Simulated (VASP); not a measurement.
# CdTe (R3m) in VASP: single point with PBE

Aim: the single point of CdTe with PBE.

Everything below comes from runs of VASP 6.6.1. Logs are shortened: lines on timing, memory, paths and dates and some standing lists are left out, and cuts for length are marked.

**1. The cell of the first run**

It takes space group R3m (No. 160, trigonal). The conventional cell has a = 4.636 Å, b = 4.636 Å, c = 11.356 Å, α = 90.00°, β = 90.00°, γ = 120.00°. Cd (site symmetry 3m) has 4 Te at 2.82 to 2.85 Å within 3.7 Å. Te (site symmetry 3m) has 4 Cd at 2.82 to 2.85 Å within 3.7 Å.

**2. Single point, PBE**

INCAR reads:

```
SYSTEM = CdTe
PREC = Accurate ; ENCUT = 500
EDIFF = 1E-6 ; ISMEAR = 0
SIGMA = 0.01 ; LREAL = .False.
LASPH = .True. ; NELM = 120
ALGO = Normal ; ISIF = 2
LWAVE = .False. ; LCHARG = .False.
GGA = PE ; NBANDS = 16
ISYM = 0 ; GGA_COMPAT = .False.
```

KPOINTS reads:

```
Automatic mesh
0
Gamma
  3 3 3
  0.25 0.25 0.25
```

POSCAR reads:

```
CdTe
1.0
    0.0000000000      3.2781244367      3.2781244367
    3.2781244367      0.0000000000      3.2781244367
    3.2781244367      3.2781244367      0.0000000000
Cd Te
1 1
Direct
   -0.0007976750     -0.0007976750     -0.0007976750
    0.7507976750      0.7507976750      0.7507976750
```

Potentials or basis: VASP PAW PBE potentials, release 64 (Cd, Te).

Run with:

```
$ cat potpaw_PBE.64/Cd/POTCAR potpaw_PBE.64/Te/POTCAR > POTCAR
$ mpirun -np 1 vasp_std > vasp.out
```

OUTCAR:

```text
SYSTEM = CdTe
   PREC = Accurate
   ENCUT = 500
   EDIFF = 1E-6
   ISMEAR = 0
   LREAL = .False.
   LASPH = .True.
   NELM = 120
   ISIF = 2
   GGA = PE
   ISYM = 0

 ion  position               nearest neighbor table
   1  0.999  0.999  0.999-   2 2.82   2 2.85   2 2.85   2 2.85
   2  0.751  0.751  0.751-   1 2.82   1 2.85   1 2.85   1 2.85

IMPORTANT INFORMATION: All symmetrisations will be switched off!
NOSYMM: (Re-)initialisation of all symmetry stuff for point group C_1.

----------------------------------------------------------------------------------------

                                     Primitive cell

  volume of cell :      70.4541

  direct lattice vectors                    reciprocal lattice vectors
     0.000000000  3.278124437  3.278124437    -0.152526242  0.152526242  0.152526242
     3.278124437  0.000000000  3.278124437     0.152526242 -0.152526242  0.152526242
     3.278124437  3.278124437  0.000000000     0.152526242  0.152526242 -0.152526242

  length of vectors
     4.635968038  4.635968038  4.635968038     0.264183200  0.264183200  0.264183200

  position of ions in fractional coordinates (direct lattice)
     0.999202325  0.999202325  0.999202325
     0.750797675  0.750797675  0.750797675

  ion indices of the primitive-cell ions
   primitive index   ion index
                 1           1
                 2           2

----------------------------------------------------------------------------------------

 KPOINTS: Automatic mesh

Automatic generation of k-mesh.
 Grid dimensions read from file:
 generate k-points for:    3    3    3

 Generating k-lattice:

  Cartesian coordinates                     Fractional coordinates (reciprocal lattice)
    -0.050842081  0.050842081  0.050842081     0.333333333  0.000000000  0.000000000
     0.050842081 -0.050842081  0.050842081     0.000000000  0.333333333  0.000000000
     0.050842081  0.050842081 -0.050842081     0.000000000  0.000000000  0.333333333

  Length of vectors
     0.088061067  0.088061067  0.088061067

  Shift w.r.t. Gamma in fractional coordinates (k-lattice)
     0.250000000  0.250000000  0.250000000

 Subroutine IBZKPT returns following result:
 ===========================================

 Found    108 irreducible k-points:

 Following reciprocal coordinates:
            Coordinates               Weight
  0.083333  0.083333  0.083333      2.000000
  0.083333  0.000000  0.000000      2.000000
  0.000000  0.000000 -0.083333      2.000000
  0.000000  0.083333  0.000000      2.000000
  0.416667  0.083333  0.083333      2.000000
  0.083333  0.416667  0.083333      2.000000
[... 16 lines left out ...]
  0.000000 -0.333333 -0.083333      2.000000
 -0.333333  0.000000 -0.083333      2.000000
 [... further k-points ...]
   k-points           NKPTS =    108   k-points in BZ     NKDIM =    108   number of bands    NBANDS=     16
   number of dos      NEDOS =    301   number of ions     NIONS =      2
   total plane-waves  NPLWV =  46656
   dimension x,y,z NGX =    36 NGY =   36 NGZ =   36
   dimension x,y,z NGXF=    72 NGYF=   72 NGZF=   72
   ions per type =               1   1
   NGX,Y,Z   is equivalent  to a cutoff of  12.91, 12.91, 12.91 a.u.
   NGXF,Y,Z  is equivalent  to a cutoff of  25.82, 25.82, 25.82 a.u.
 SYSTEM =  CdTe
   PREC   = accura    normal or accurate (medium, high low for compatibility)
   ISTART =      0    job   : 0-new  1-cont  2-samecut
   ICHARG =      2    charge: 1-file 2-atom 10-const
   ISPIN  =      1    spin polarized calculation?
   LNONCOLLINEAR =      F non collinear calculations
   LSORBIT =      F    spin-orbit coupling
   LASPH  =      T    aspherical Exc in radial PAW
   ENCUT  =  500.0 eV  36.75 Ry    6.06 a.u.   8.45  8.45  8.45*2*pi/ulx,y,z
   NELM   =    120;   NELMIN=  2; NELMDL= -5     # of ELM steps
   EDIFF  = 0.1E-05   stopping-criterion for ELM
   LREAL  =      F    real-space projection
   EDIFFG = 0.1E-04   stopping-criterion for IOM
   NSW    =      0    number of steps for IOM
   IBRION =     -1    ionic relax: 0-MD 1-quasi-New 2-CG
   NFREE  =      0    steps in history (QN), initial steepest desc. (CG)
   ISIF   =      2    stress and relaxation
   ISYM   =      0    0-nonsym 1-usesym 2-fastsym
   POTIM  = 0.5000    time-step for ionic-motion
   TEBEG  =    0.0;   TEEND  =   0.0 temperature during run
   PSTRESS=    0.0 pullay stress
   NELECT =      18.0000    total number of electrons
   NUPDOWN=      -1.0000    fix difference up-down
   EMIN   =  10.00;   EMAX   =-10.00  energy-range for DOS
   EFERMI =   0.00;   METHOD = LEGACY
   ISMEAR =     0;   SIGMA  =   0.01  broadening in eV -4-tet -1-fermi 0-gaus
   EFERMI_NEDOS =   21; number of points for ismear=-14 and -15
   IALGO  =     38    algorithm
   IMIX   =      4    mixing-type and parameters
     AMIX     =   0.40;   BMIX     =  1.00
     AMIX_MAG =   1.60;   BMIX_MAG =  1.00
  volume/ion in A,a.u.               =      35.23       237.72
  Fermi-wavevector in a.u.,A,eV,Ry     =   1.038796  1.963040 14.682005  1.079097
  Thomas-Fermi vector in A             =   2.173297
   LORBIT       =      0    0 simple, 1 ext, 2 COOP (PROOUT), +10 PAW based schemes
   GGA     = PE    functional components
   LHFCALC =     F    Hartree Fock is set to
   AEXX    =    0.0000 exact exchange contribution
   IVDW    =     0    specifies the selected vdW correction
   LEPSILON=     F    determine dielectric tensor
   LRPA    =     F    only Hartree local field effects (RPA)
 non-spin polarized calculation
 Gauss-broadening in eV      SIGMA  =   0.01
  energy-cutoff  :      500.00
  volume of cell :       70.45
 maximum number of plane-waves:      1810
 NGX is ok and might be reduce to    36
   NGX = 17   NGY = 17   NGZ = 17

 number of electron      18.0000004 magnetization

 Free energy of the ion-electron system (eV)
  ---------------------------------------------------
  ext. energy  EPLUGINS =         0.00000000
  ---------------------------------------------------
  free energy    TOTEN  =        -4.69748418 eV

  energy without entropy =       -4.69748418  energy(sigma->0) =       -4.69748418

 E-fermi :   2.0712     XC(G=0):  -8.4147

 val. band max:        2.0201434374   @ k =   0.0000   0.0000  -0.0833
 cond. band min:       3.3070632326   @ k =   0.0000   0.0000  -0.0833
 fundamental gap:      1.2869197951
 Fermi energy:         2.0711774364

 k-point     1 :       0.0833    0.0833    0.0833
  band No.  band energies     occupation
      1      -8.8799      2.00000
      2      -6.1284      2.00000
      3      -6.1284      2.00000
      4      -6.1257      2.00000
      5      -5.9045      2.00000
      6      -5.9045      2.00000
[... 8 lines left out ...]
     15      10.9153      0.00000
     16      10.9153      0.00000

 k-point     2 :       0.0833    0.0000    0.0000
  band No.  band energies     occupation
      1      -8.8803      2.00000
      2      -6.1398      2.00000
      3      -6.1288      2.00000
      4      -6.1145      2.00000
      5      -5.9045      2.00000
      6      -5.9044      2.00000
[... 8 lines left out ...]
     15      10.9194      0.00000
     16      10.9233      0.00000

 k-point     3 :       0.0000    0.0000   -0.0833
  band No.  band energies     occupation
      1      -8.8803      2.00000
      2      -6.1398      2.00000
      3      -6.1288      2.00000
      4      -6.1145      2.00000
      5      -5.9045      2.00000
      6      -5.9044      2.00000
[... 8 lines left out ...]
     15      10.9194      0.00000
     16      10.9233      0.00000

 k-point     4 :       0.0000    0.0833    0.0000
  band No.  band energies     occupation
      1      -8.8803      2.00000
      2      -6.1398      2.00000
      3      -6.1288      2.00000
      4      -6.1145      2.00000
      5      -5.9045      2.00000
      6      -5.9044      2.00000
[... 8 lines left out ...]
     15      10.9194      0.00000
     16      10.9233      0.00000

 k-point     5 :       0.4167    0.0833    0.0833
  band No.  band energies     occupation
      1      -8.5930      2.00000
      2      -6.0852      2.00000
      3      -6.0842      2.00000
      4      -5.9039      2.00000
      5      -5.9004      2.00000
      6      -5.7222      2.00000
[... 8 lines left out ...]
     15      10.6332      0.00000
     16      11.8979      0.00000

 k-point     6 :       0.0833    0.4167    0.0833
  band No.  band energies     occupation
      1      -8.5930      2.00000
      2      -6.0852      2.00000
      3      -6.0842      2.00000
      4      -5.9039      2.00000
      5      -5.9004      2.00000
      6      -5.7222      2.00000
[... 8 lines left out ...]
     15      10.6332      0.00000
     16      11.8979      0.00000
[... 267 lines left out ...]
 k-point    21 :      -0.2500   -0.3333   -0.3333
  band No.  band energies     occupation
      1      -8.6421      2.00000
      2      -6.0882      2.00000
      3      -6.0801      2.00000
      4      -5.9186      2.00000
      5      -5.8975      2.00000
      6      -5.8334      2.00000
[... 8 lines left out ...]
     15      10.8129      0.00000
     16      11.2881      0.00000

 k-point    22 :       0.0833    0.3333    0.0000
  band No.  band energies     occupation
      1      -8.6449      2.00000
      2      -6.0942      2.00000
      3      -6.0885      2.00000
      4      -5.9163      2.00000
      5      -5.8967      2.00000
      6      -5.8268      2.00000
[... 8 lines left out ...]
     15      10.8078      0.00000
     16      11.3007      0.00000

 k-point    23 :       0.0000   -0.3333   -0.0833
  band No.  band energies     occupation
      1      -8.6449      2.00000
      2      -6.0942      2.00000
      3      -6.0885      2.00000
      4      -5.9163      2.00000
      5      -5.8967      2.00000
      6      -5.8268      2.00000
[... 8 lines left out ...]
     15      10.8078      0.00000
     16      11.3007      0.00000

 k-point    24 :      -0.3333    0.0000   -0.0833
  band No.  band energies     occupation
      1      -8.6449      2.00000
      2      -6.0942      2.00000
      3      -6.0885      2.00000
      4      -5.9163      2.00000
      5      -5.8967      2.00000
      6      -5.8268      2.00000
[... 8 lines left out ...]
     15      10.8078      0.00000
     16      11.3007      0.00000

 [... further k-points ...]

------------------------ aborting loop because EDIFF is reached ----------------------------------------

  FORCE on cell =-STRESS in cart. coord.  units (eV):
  Direction    XX          YY          ZZ          XY          YZ          ZX
  --------------------------------------------------------------------------------------
  -------------------------------------------------------------------------------------
  Total        0.7016431      0.7016427      0.7016437      0.0594719      0.0594731      0.0594762
  in kB       15.9558723     15.9558636     15.9558850      1.3524338      1.3524610      1.3525313
  external PRESSURE =      15.9558737 kB  Pullay stress =       0.0000000 kB

 VOLUME and BASIS-vectors are now :
 -----------------------------------------------------------------------------
  energy-cutoff  :      500.00
  volume of cell :       70.45
      direct lattice vectors                 reciprocal lattice vectors
     0.000000000  3.278124437  3.278124437    -0.152526242  0.152526242  0.152526242
     3.278124437  0.000000000  3.278124437     0.152526242 -0.152526242  0.152526242
     3.278124437  3.278124437  0.000000000     0.152526242  0.152526242 -0.152526242

 POSITION                                       TOTAL-FORCE (eV/Angst)
 -----------------------------------------------------------------------------------
      6.55102      6.55102      6.55102         0.045593      0.045594      0.045593
      4.92242      4.92242      4.92242        -0.045593     -0.045594     -0.045593
 -----------------------------------------------------------------------------------
    total drift:                                0.000197      0.000196      0.000198

  FREE ENERGIE OF THE ION-ELECTRON SYSTEM (eV)
  ---------------------------------------------------
  free  energy   TOTEN  =        -4.6974841820 eV

  energy  without entropy=       -4.6974841820  energy(sigma->0) =       -4.69748418
```

Run time: 70 s. Hardware: 1 thread of Intel Xeon (Emerald Rapids), shared host; peak memory 0.28 GiB.

Results:

```
Free energy            : -4.6975 eV
Pressure               : 1.6 GPa
Largest force          : 0.079 eV/Å
Band gap on the k mesh : 1.29 eV
```

Forces in eV/Å, atoms in the order of the input:
```
Cd   0.046  0.046  0.046
Te  -0.046 -0.046 -0.046
```

Caveat: spin-orbit coupling is left out, which moves the levels of the heavy elements; a shifted mesh leaves out Γ, where band edges can lie.
